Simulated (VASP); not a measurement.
# Mn (Cmce) in VASP: relaxation of cell and atoms with PBEsol

Aim: the relaxation of cell and atoms of Mn with PBEsol.

All numbers are computed with VASP 6.6.1; they aren't measurements. Logs are shortened: lines on timing, memory, paths and dates and some standing lists are left out, and cuts for length are marked.

**1. The cell of the first run**

It takes space group Cmce (No. 64, orthorhombic). Conventional cell: a = 4.969 Å, b = 3.284 Å, c = 6.698 Å, α = 90.00°, β = 90.00°, γ = 90.00°. Mn (site symmetry m) has 3 Mn at 1.85 to 2.42 Å within 2.5 Å.

**2. Relaxation of cell and atoms, PBEsol, collinear spin, ferromagnetic start**

Input file INCAR:

```
SYSTEM = Mn
PREC = Accurate
ENCUT = 600
EDIFF = 1E-6
ISMEAR = 0
SIGMA = 0.1
LREAL = .FALSE.
LASPH = .TRUE.
NELM = 150
ALGO = Normal
ISIF = 3
LWAVE = .FALSE.
LCHARG = .FALSE.
ISPIN = 2
MAGMOM = 1.09 1.09 1.09 1.09
LORBIT = 11
LMAXMIX = 4
GGA = PS
IBRION = 2
NSW = 90
EDIFFG = -0.04
```

Input file KPOINTS:

```
regular mesh
0
G
  6 6 4
  0 0 0
```

Input file POSCAR:

```
Mn
1.0
    2.4844172090     -1.6420097198      0.0000000000
    2.4844172090      1.6420097198      0.0000000000
    0.0000000000      0.0000000000      6.6981668654
Mn
4
Direct
    0.8500000000      0.1500000000      0.1170000000
    0.6500000000      0.3500000000      0.6170000000
    0.1500000000      0.8500000000      0.8830000000
    0.3500000000      0.6500000000      0.3830000000
```

Potentials or basis: VASP PAW PBE potentials, release 64 (Mn_pv).

The run is started by

```console
$ cat potpaw_PBE.64/Mn_pv/POTCAR > POTCAR
$ mpirun -np 1 vasp_std > vasp.out
```

OUTCAR:

```text
SYSTEM = Mn
   PREC = Accurate
   ENCUT = 600
   EDIFF = 1E-6
   ISMEAR = 0
   LREAL = .FALSE.
   LASPH = .TRUE.
   NELM = 150
   ISIF = 3
   ISPIN = 2
   LORBIT = 11
   GGA = PS
   IBRION = 2
   NSW = 90
   EDIFFG = -0.04

 ion  position               nearest neighbor table
   1  0.850  0.150  0.117-   3 1.85   4 2.42   4 2.42   3 2.78   3 3.01   3 3.01   4 3.06   4 3.06

   2  0.650  0.350  0.617-   4 1.85   3 2.42   3 2.42   4 2.78   4 3.01   4 3.01   3 3.06   3 3.06

   3  0.150  0.850  0.883-   1 1.85   2 2.42   2 2.42   1 2.78   1 3.01   1 3.01   2 3.06   2 3.06

   4  0.350  0.650  0.383-   2 1.85   1 2.42   1 2.42   2 2.78   2 3.01   2 3.01   1 3.06   1 3.06

  LATTYP: Found a base centered orthorhombic cell.
 ALAT       =     3.2840194396
 B/A-ratio  =     1.5130344108
 C/A-ratio  =     2.0396246090

  Lattice vectors:

 A1 = (  -2.4844172090,  -1.6420097198,   0.0000000000)
 A2 = (   2.4844172090,  -1.6420097198,   0.0000000000)
 A3 = (   0.0000000000,   0.0000000000,   6.6981668654)

Analysis of symmetry for initial positions (statically):
=====================================================================
 Subroutine PRICEL returns:
 Original cell was already a primitive cell.

 Routine SETGRP: Setting up the symmetry group for a
 base centered orthorhombic supercell.

 Subroutine GETGRP returns: Found  8 space group operations
 (whereof  4 operations were pure point group operations)
 out of a pool of  8 trial point group operations.

The static configuration has the point symmetry C_2h.
 The point group associated with its full space group is D_2h.

Analysis of symmetry for dynamics (positions and initial velocities):
=====================================================================
 Subroutine PRICEL returns:
 Original cell was already a primitive cell.

 Routine SETGRP: Setting up the symmetry group for a
 base centered orthorhombic supercell.

 Subroutine GETGRP returns: Found  8 space group operations
 (whereof  4 operations were pure point group operations)
 out of a pool of  8 trial point group operations.

The dynamic configuration has the point symmetry C_2h.
 The point group associated with its full space group is D_2h.

Analysis of structural, dynamic, and magnetic symmetry:
=====================================================================
 Subroutine PRICEL returns:
 Original cell was already a primitive cell.

 Routine SETGRP: Setting up the symmetry group for a
 base centered orthorhombic supercell.

 Subroutine GETGRP returns: Found  8 space group operations
 (whereof  4 operations were pure point group operations)
 out of a pool of  8 trial point group operations.

The overall configuration has the point symmetry C_2h.
 The point group associated with its full space group is D_2h.

 Subroutine INISYM returns: Found  8 space group operations
 (whereof  4 operations are pure point group operations),
 and found     1 'primitive' translations

----------------------------------------------------------------------------------------

                                     Primitive cell

  volume of cell :      54.6495

  direct lattice vectors                    reciprocal lattice vectors
     2.484417209 -1.642009720  0.000000000     0.201254442 -0.304504897  0.000000000
     2.484417209  1.642009720  0.000000000     0.201254442  0.304504897  0.000000000
     0.000000000  0.000000000  6.698166865     0.000000000  0.000000000  0.149294579

  length of vectors
     2.978006848  2.978006848  6.698166865     0.365002168  0.365002168  0.149294579

  position of ions in fractional coordinates (direct lattice)
     0.850000000  0.150000000  0.117000000
     0.650000000  0.350000000  0.617000000
     0.150000000  0.850000000  0.883000000
     0.350000000  0.650000000  0.383000000

  ion indices of the primitive-cell ions
   primitive index   ion index
                 1           1
                 2           2
                 3           3
                 4           4

----------------------------------------------------------------------------------------

 KPOINTS: regular mesh

Automatic generation of k-mesh.
 Grid dimensions read from file:
 generate k-points for:    6    6    4
[... 45 lines left out ...]
 [... further k-points ...]
   k-points           NKPTS =     39   k-points in BZ     NKDIM =     39   number of bands    NBANDS=     33
   number of dos      NEDOS =    301   number of ions     NIONS =      4
   total plane-waves  NPLWV =  31104
   dimension x,y,z NGX =    24 NGY =   24 NGZ =   54
   dimension x,y,z NGXF=    48 NGYF=   48 NGZF=  108
   ions per type =               4
   NGX,Y,Z   is equivalent  to a cutoff of  13.40, 13.40, 13.40 a.u.
   NGXF,Y,Z  is equivalent  to a cutoff of  26.80, 26.80, 26.81 a.u.
 SYSTEM =  Mn
   PREC   = accura    normal or accurate (medium, high low for compatibility)
   ISTART =      0    job   : 0-new  1-cont  2-samecut
   ICHARG =      2    charge: 1-file 2-atom 10-const
   ISPIN  =      2    spin polarized calculation?
   LNONCOLLINEAR =      F non collinear calculations
   LSORBIT =      F    spin-orbit coupling
   LASPH  =      T    aspherical Exc in radial PAW
   ENCUT  =  600.0 eV  44.10 Ry    6.64 a.u.   5.95  5.95 13.38*2*pi/ulx,y,z
   NELM   =    150;   NELMIN=  2; NELMDL= -5     # of ELM steps
   EDIFF  = 0.1E-05   stopping-criterion for ELM
   LREAL  =      F    real-space projection
   EDIFFG = -.4E-01   stopping-criterion for IOM
   NSW    =     90    number of steps for IOM
   IBRION =      2    ionic relax: 0-MD 1-quasi-New 2-CG
   NFREE  =      1    steps in history (QN), initial steepest desc. (CG)
   ISIF   =      3    stress and relaxation
   ISYM   =      2    0-nonsym 1-usesym 2-fastsym
   POTIM  = 0.5000    time-step for ionic-motion
   TEBEG  =    0.0;   TEEND  =   0.0 temperature during run
   PSTRESS=    0.0 pullay stress
   NELECT =      52.0000    total number of electrons
   NUPDOWN=      -1.0000    fix difference up-down
   EMIN   =  10.00;   EMAX   =-10.00  energy-range for DOS
   EFERMI =   0.00;   METHOD = LEGACY
   ISMEAR =     0;   SIGMA  =   0.10  broadening in eV -4-tet -1-fermi 0-gaus
   EFERMI_NEDOS =   21; number of points for ismear=-14 and -15
   IALGO  =     38    algorithm
   IMIX   =      4    mixing-type and parameters
     AMIX     =   0.40;   BMIX     =  1.00
     AMIX_MAG =   1.60;   BMIX_MAG =  1.00
  volume/ion in A,a.u.               =      13.66        92.20
  Fermi-wavevector in a.u.,A,eV,Ry     =   1.610203  3.042842 35.276541  2.592753
  Thomas-Fermi vector in A             =   2.705790
   LORBIT       =     11    0 simple, 1 ext, 2 COOP (PROOUT), +10 PAW based schemes
   GGA     = PS    functional components
   LHFCALC =     F    Hartree Fock is set to
   AEXX    =    0.0000 exact exchange contribution
   IVDW    =     0    specifies the selected vdW correction
   LEPSILON=     F    determine dielectric tensor
   LRPA    =     F    only Hartree local field effects (RPA)
 conjugate gradient relaxation of ions
 spin polarized calculation
 Gauss-broadening in eV      SIGMA  =   0.10
  energy-cutoff  :      600.00
  volume of cell :       54.65
 maximum number of plane-waves:      1868
   NGX = 11   NGY = 11   NGZ = 27

--------------------------------------- Ionic step        1  -------------------------------------------

 number of electron      51.9999986 magnetization       4.8097564

 Free energy of the ion-electron system (eV)
  ---------------------------------------------------
  ext. energy  EPLUGINS =         0.00000000
  ---------------------------------------------------
  free energy    TOTEN  =       -34.34432492 eV

  energy without entropy =      -34.31171554  energy(sigma->0) =      -34.32802023

------------------------ aborting loop because EDIFF is reached ----------------------------------------

  FORCE on cell =-STRESS in cart. coord.  units (eV):
  Direction    XX          YY          ZZ          XY          YZ          ZX
  --------------------------------------------------------------------------------------
  -------------------------------------------------------------------------------------
  Total      -13.4848591     -3.2961293      4.6139980      0.0000000     -0.0000000      0.0000000
  in kB     -395.3400231    -96.6337003    135.2700873      0.0000000     -0.0000000      0.0000000
  external PRESSURE =    -118.9012120 kB  Pullay stress =       0.0000000 kB
[... 25 lines left out ...]
--------------------------------------- Ionic step        2  -------------------------------------------

 number of electron      52.0000015 magnetization       2.6903434

 E-fermi :   9.5320     XC(G=0): -13.6798

 val. band max:        9.5308974949   @ k =   0.3333  -0.0000   0.5000
 cond. band min:       9.5620097470   @ k =   0.3333   0.1667   0.2500
 fundamental gap:      0.0311122522
 Fermi energy:         9.5319846921

 spin component 1

 k-point     1 :       0.0000    0.0000    0.0000
  band No.  band energies     occupation
      1     -39.3185      1.00000
      2     -39.0345      1.00000
      3     -38.8514      1.00000
      4     -38.8149      1.00000
      5     -38.7222      1.00000
      6     -38.6315      1.00000
[... 1792 lines left out ...]
  FREE ENERGIE OF THE ION-ELECTRON SYSTEM (eV)
  ---------------------------------------------------
  free  energy   TOTEN  =       -37.7398743974 eV

  energy  without entropy=      -37.7012487776  energy(sigma->0) =      -37.72056159

[... ionic steps 4 to 13 ...]

--------------------------------------- Ionic step       14  -------------------------------------------

 number of electron      52.0000015 magnetization      -0.0000002

 number of electron      52.0000015 magnetization       0.0000002
[... 77 lines left out ...]
 number of electron      52.0000026 magnetization       0.0000001

 number of electron      52.0000026 magnetization      -0.0000003

 Free energy of the ion-electron system (eV)
  ---------------------------------------------------
  ext. energy  EPLUGINS =         0.00000000
  ---------------------------------------------------
  free energy    TOTEN  =       -38.73954525 eV

  energy without entropy =      -38.71570567  energy(sigma->0) =      -38.72762546

 E-fermi :  10.9173     XC(G=0): -14.4273

 val. band max:       10.9123261993   @ k =   0.1667   0.1667   0.0000
 cond. band min:      10.9235241009   @ k =  -0.1667   0.1667   0.0000
 fundamental gap:      0.0111979017
 Fermi energy:        10.9172574618

 spin component 1

 k-point     1 :       0.0000    0.0000    0.0000
  band No.  band energies     occupation
      1     -37.3738      1.00000
      2     -36.9878      1.00000
      3     -36.9857      1.00000
      4     -36.8351      1.00000
      5     -36.8296      1.00000
      6     -36.6967      1.00000
[... 1754 lines left out ...]
  FREE ENERGIE OF THE ION-ELECTRON SYSTEM (eV)
  ---------------------------------------------------
  free  energy   TOTEN  =       -38.7395452485 eV

  energy  without entropy=      -38.7157056731  energy(sigma->0) =      -38.72762546

 reached required accuracy - stopping structural energy minimisation

 total charge

# of ion       s       p       d       tot
------------------------------------------
    1        0.444   6.434   5.194  12.072
    2        0.444   6.434   5.194  12.072
    3        0.444   6.434   5.194  12.072
    4        0.444   6.434   5.194  12.072
--------------------------------------------------
tot          1.777  25.735  20.775  48.286

 magnetization (x)

# of ion       s       p       d       tot
------------------------------------------
    1        0.000   0.000   0.000   0.000
    2        0.000   0.000   0.000   0.000
    3        0.000   0.000   0.000   0.000
    4        0.000   0.000   0.000   0.000
--------------------------------------------------
tot          0.000   0.000   0.000   0.000
```

Wall time 38 min (1 thread of Intel Xeon 8259CL, shared host); peak memory 0.28 GiB.

What came out:

```
Free energy                                           : -38.7395 eV
Relaxed volume                                        : 10.34 Å³/atom
Relaxed cell                                          : a = 2.418 Å, b = 2.418 Å, c = 7.071 Å, α = 90.00°, β = 90.00°, γ = 89.82°
Space group after relaxing (to 0.1 Å)                 : Fm-3m (No. 225)
Energy gained by relaxing                             : 1098.8 meV/atom
Ionic steps                                           : 16
Pressure after relaxing                               : 0.0 GPa
Largest force after relaxing                          : 0.039 eV/Å
Band gap on the k mesh                                : zero (filled and empty bands overlap)
Net moment                                            : 0.00 μB per cell
Valence electrons inside the program's atomic spheres : Mn 12.07
```

Forces in eV/Å, atoms in the order of the input:
```
Mn   0.000  0.037 -0.013
Mn   0.000 -0.037 -0.013
Mn   0.000 -0.037  0.013
Mn   0.000  0.037  0.013
```

Step by step:
| step | energy change (eV) | largest force (eV/Å) | pressure (GPa) | volume (Å³) |
| --- | --- | --- | --- | --- |
| 1 | 0.0000 | 3.0017 | -11.89 | 54.65 |
| 2 | -3.0654 | 0.6961 | -15.61 | 46.39 |
| 3 | -3.3955 | 2.0028 | 4.88 | 42.56 |
| 4 | -3.4201 | 1.4048 | -3.03 | 43.73 |
| 5 | -3.4252 | 1.4982 | -1.66 | 43.50 |
| 6 | -3.8909 | 0.9862 | 1.67 | 41.84 |
| 7 | -4.0086 | 0.7698 | 9.18 | 40.57 |
| 8 | -4.1486 | 0.5279 | -13.37 | 43.59 |
| 9 | -4.1710 | 0.5748 | -8.11 | 42.75 |
| 10 | -4.3510 | 0.4621 | -3.93 | 41.97 |
| 11 | -4.3586 | 0.4980 | -2.83 | 41.81 |
| 12 | -4.3876 | 0.1286 | 3.25 | 40.94 |
| 13 | -4.3880 | 0.1669 | 2.65 | 41.02 |
| 14 | -4.3921 | 0.1223 | -1.80 | 41.61 |
| 15 | -4.3944 | 0.0516 | -0.19 | 41.38 |
| 16 | -4.3952 | 0.0394 | 0.03 | 41.35 |

Final structure:
```cif
data_structure
_symmetry_space_group_name_H-M 'P 1'
_symmetry_Int_Tables_number 1
_cell_length_a 2.4181
_cell_length_b 2.4181
_cell_length_c 7.0714
_cell_angle_alpha 90.000
_cell_angle_beta 90.000
_cell_angle_gamma 89.823
_cell_volume 41.35
loop_
_atom_site_label
_atom_site_type_symbol
_atom_site_fract_x
_atom_site_fract_y
_atom_site_fract_z
_atom_site_occupancy
Mn1 Mn 0.75166 0.24835 0.12509 1
Mn2 Mn 0.74835 0.25166 0.62509 1
Mn3 Mn 0.24835 0.75166 0.87491 1
Mn4 Mn 0.25166 0.74835 0.37491 1
```

Caveat: the k points lie up to 0.43 Å⁻¹ apart in the final cell, too coarse for converged energies and pressures of a metal; the volume moved by over 15 % at a fixed basis, so the end points are rough; the moments typed at the start vanished in this run; the PAW data sets were made with another functional, which shifts forces and pressure a little.
